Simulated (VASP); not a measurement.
Wanted: the native input for a VASP 6.6.1 run.

- Task: single point
- Functional: PBE
- Potentials or basis: VASP PAW PBE potentials, release 64 (Ca_sv, S, Ba_sv)
- Cutoff: 520 eV
- k mesh: 6 × 6 × 4
- Occupations: gaussian, width 0.01 eV
- Spin: no spin polarisation
- Dipole correction: no
- Further INCAR settings: ALGO = Normal; EDIFF = 1e-06; NBANDS = 24

The structure of BaCaS2 lies in POSCAR:

```
BaCaS2
1.0
    4.2506372757      0.0000000000      0.0000000000
    0.0000000000      4.2506372757      0.0000000000
    0.0000000000      0.0000000000      6.0014180806
Ca S Ba
1 2 1
Direct
    0.0000000000      0.0000000000      0.0000000000
    0.0000000000      0.0000000000      0.5000000000
    0.5000000000      0.5000000000      0.0000000000
    0.5000000000      0.5000000000      0.5000000000
```

These files were run (other wordings do the same):

INCAR

```
PREC     = Accurate       # precision mode
ENCUT    = 520            # plane-wave cutoff, eV
EDIFF    = 1E-6           # SCF threshold, eV
ISMEAR   = 0              # smearing method
SIGMA    = 0.01           # smearing width, eV
LREAL    = False          # projectors in reciprocal space
LASPH    = True           # aspherical terms in the spheres
NELM     = 80             # most SCF steps
ALGO     = Normal         # electronic algorithm
ISIF     = 2              # what is computed and relaxed
LWAVE    = False          # write WAVECAR
LCHARG   = False          # write CHGCAR
GGA      = PE             # functional
NBANDS   = 24             # bands
```

KPOINTS

```
Automatic mesh
0
Gamma
  6 6 4
```

Potentials or basis: VASP PAW PBE potentials, release 64 (Ca_sv, S, Ba_sv).

The run is started by

```bash
$ cat potpaw_PBE.64/Ca_sv/POTCAR potpaw_PBE.64/S/POTCAR potpaw_PBE.64/Ba_sv/POTCAR > POTCAR
$ mpirun -np 1 vasp_std > vasp.out
```

It gave:

- Pressure: 4.0 GPa
- Band gap on the k mesh: 2.00 eV

Caveat: the cell stands under pressure; spin-orbit coupling is left out, which moves the levels of the heavy elements.

Run time: 97 s on 1 thread of Intel Xeon 8259CL, on a shared host, peak memory 0.27 GiB.
